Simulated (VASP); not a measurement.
Write the native input for VASP 6.6.1 that does the following.

| Property | Result |
| --- | --- |
| Task | single point |
| Functional | PBE |
| Potentials or basis | VASP PAW PBE potentials, release 64 (Ca_sv) |
| Cutoff | 400 eV |
| k mesh | 7 × 7 × 1 |
| Occupations | gaussian, width 0.1 eV |
| Spin | no spin polarisation |
| Dipole correction | yes |
| Further INCAR settings | ALGO = Normal; EDIFF = 1e-06; NBANDS = 28; NELMDL = -8 |

The structure of Ca lies in POSCAR:

```
Ca
1.0
    3.8460739627     -0.0000000012      0.0000000000
    1.5490424200      3.5203341471      0.0000000000
    0.0000000000      0.0000000000     27.5497228951
Ca
4
Direct
    0.1354587200      0.1354587200      0.3266820517
    0.5590978700      0.5590978700      0.4422273506
    0.9449567312      0.9449567312      0.5568402934
    0.3279015510      0.3279015510      0.6682050935
```

One way to write it, as run:

INCAR

```
PREC = Accurate
ENCUT = 400
EDIFF = 1E-6
ISMEAR = 0
SIGMA = 0.1
LREAL = False
LASPH = True
NELM = 120
ALGO = Normal
ISIF = 2
LWAVE = False
LCHARG = True
LDIPOL = True
IDIPOL = 3
DIPOL = 0.5 0.5 0.498
GGA = PE
LELF = True
LVHAR = True
LVACPOTAV = True
NBANDS = 28
GGA_COMPAT = False
NELMDL = -8
```

KPOINTS

```
regular mesh
0
Gamma
  7 7 1
```

Potentials or basis: VASP PAW PBE potentials, release 64 (Ca_sv).

Launch:

```console
$ cat potpaw_PBE.64/Ca_sv/POTCAR > POTCAR
$ mpirun -np 1 vasp_std > vasp.out
```

Results of the run:

```
Largest force          : 0.112 eV/Å
Band gap on the k mesh : zero (bands 20 and 21 overlap by 0.23 eV)
```

It took 4.4 min on 1 thread of Intel(R) Xeon(R) Processor (Emerald Rapids) (shared host), peak memory 0.39 GiB.
